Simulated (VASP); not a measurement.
Here is a VASP 6.6.1 calculation.

Contents of INCAR:

```
SYSTEM = Mo
ALGO     = Normal         ! electronic algorithm
EDIFF    = 1E-7           ! SCF threshold, eV
EDIFFG   = -0.002         ! ionic threshold
ENCUT    = 500            ! plane-wave cutoff, eV
GGA      = PE             ! functional
GGA_COMPAT= .FALSE.      
IBRION   = 2              ! ionic algorithm
ISIF     = 3              ! what is computed and relaxed
ISMEAR   = 0              ! smearing method
LASPH    = .TRUE.         ! aspherical terms in the spheres
LCHARG   = .FALSE.        ! write CHGCAR
LREAL    = .FALSE.        ! projectors in reciprocal space
LWAVE    = .FALSE.        ! write WAVECAR
NELM     = 120            ! most SCF steps
NELMIN   = 4            
NSW      = 100            ! ionic steps
PREC     = Accurate       ! precision mode
SIGMA    = 0.1            ! smearing width, eV
```

File KPOINTS:

```
k-points
0
G
  18 18 18
  0 0 0
```

The input POSCAR:

```
Mo
1.0
   -1.5816435613      1.5816435613      1.5816435613
    1.5816435613     -1.5816435613      1.5816435613
    1.5816435613      1.5816435613     -1.5816435613
Mo
1
Direct
    0.0000000000      0.0000000000      0.0000000000
```

Potentials or basis: VASP PAW PBE potentials, release 64 (Mo_sv).

Launch:

```sh
$ cat potpaw_PBE.64/Mo_sv/POTCAR > POTCAR
$ mpirun -np 1 vasp_std > vasp.out
```

Problem. Estimate the band gap on the k mesh.

Solution. Zero (bands 7 and 8 overlap by 5.26 eV).

Problem. Predict the space group after relaxing (to 0.1 Å).

Solution. Im-3m (No. 229).

Problem. Predict the relaxed volume.

Solution. 15.82 Å³/atom.

Final structure:
```
CELL_PARAMETERS angstrom
-1.58127 1.58127 1.58127
1.58127 -1.58127 1.58127
1.58127 1.58127 -1.58127
ATOMIC_POSITIONS crystal
Mo 0.00000 0.00000 0.00000
```

Cost: the PBE cell relaxation behind this took 39 s of wall time on one MPI rank of Intel Xeon 8481C. The host was shared with other jobs.
